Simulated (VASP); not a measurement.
Crystal: NaF.

```xyz
4
Lattice="3.8816 0.0000 0.0000 -1.9408 3.3616 0.0000 0.0000 0.0000 4.5454" Properties=species:S:1:pos:R:3 pbc="T T T"
Na    0.0000    2.2410    1.1364
Na    1.9408    1.1205    3.4091
F     1.9408    1.1205    1.1364
F     0.0000    2.2410    3.4091
```

This cell differs from its parent crystal: epitaxial xy strain +0.3%.

Base run:

| Property | Result |
| --- | --- |
| Program | VASP 6.6.1 |
| Functional | HSE06 |
| Potentials or basis | VASP PAW PBE potentials, release 64 (Na_pv, F) |
| Cutoff | 520 eV |
| k mesh | 6 × 6 × 4 |
| Occupations | gaussian, width 0.01 eV |
| Spin | no spin polarisation |

Its results: band gap on the k mesh 7.70 eV; pressure 0.9 GPa.

Question: The run is repeated on the same cell with these changes: functional from HSE06 to r2SCAN; k mesh from 6 × 6 × 4 to 12 × 12 × 6. What comes out?

Answer: Band gap on the k mesh 6.33 eV; pressure -0.7 GPa.

Several settings changed at once.

Caveats: the PAW data sets were made with another functional, which shifts forces and pressure a little.

A k mesh can miss the band edges.

Wall time of the runs with 4 atoms in the input: r2SCAN single point, 2.5 min; HSE06 single point, 51 min. They ran on one MPI rank of Intel Xeon 6975P-C (Granite Rapids). Launch command: `mpirun -np 1 vasp_std > vasp.out`. Each time covers all that its run computed. The hosts were shared with other jobs, which can slow a run.
